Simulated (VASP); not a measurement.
The system is VCr.

```
V Cr
1.0
     1.45751   -2.09560    0.00000
     1.45751    2.09560    0.00000
     0.00000    0.00000    4.05299
V Cr
1 1
Cartesian
  1.4575 0.0000 2.0265
  0.0000 0.0000 0.0000
```

```yaml
Program: VASP 6.6.1
Task: relaxation of cell and atoms
Functional: PBEsol
Potentials_or_basis: VASP PAW PBE potentials, release 64 (V_sv, Cr_pv)
Cutoff: 600 eV
k_mesh: 18 × 18 × 10
Occupations: gaussian, width 0.1 eV
Spin: no spin polarisation
```

At the start: pressure -8.2 GPa; volume 12.38 Å³/atom.

**Question.** How do energy, volume and symmetry change on relaxing?

**Answer.** Over 10 steps the energy falls by 12.4 meV/atom and the volume is 11.92 Å³/atom (-3.7 %); space group Cmmm (No. 65, to 0.1 Å) before and after.

Step by step:
```
step  energy change (eV)  largest force (eV/Å)  pressure (GPa)  volume (Å³)
   1              0.0000                0.0000           -8.21        24.76
   2              0.0315                0.0000           14.74        22.56
   3             -0.0247                0.0000           -0.03        23.85
   4             -0.0247                0.0000            0.15        23.83
   5             -0.0247                0.0000           -0.11        23.87
   6             -0.0247                0.0000           -0.08        23.85
   7             -0.0247                0.0000           -0.13        23.85
   8             -0.0247                0.0000           -0.07        23.84
   9             -0.0247                0.0000           -0.01        23.84
  10             -0.0247                0.0000            0.03        23.83
```

Final structure:
```
V Cr
1.0
     1.43938   -2.06913    0.00000
     1.43938    2.06913    0.00000
     0.00000    0.00000    4.00146
V Cr
1 1
Direct
  0.50000 0.50000 0.50000
  0.00000 0.00000 0.00000
```

Caveat: the PAW data sets were made with another functional, which shifts forces and pressure a little; the run has no spin polarisation.

The PBEsol cell relaxation behind this (2 atoms in its input) took 18 min (wall time) on one MPI rank of Intel Xeon 8259CL. The command was `mpirun -np 1 vasp_std > vasp.out`. The host was shared with other jobs.
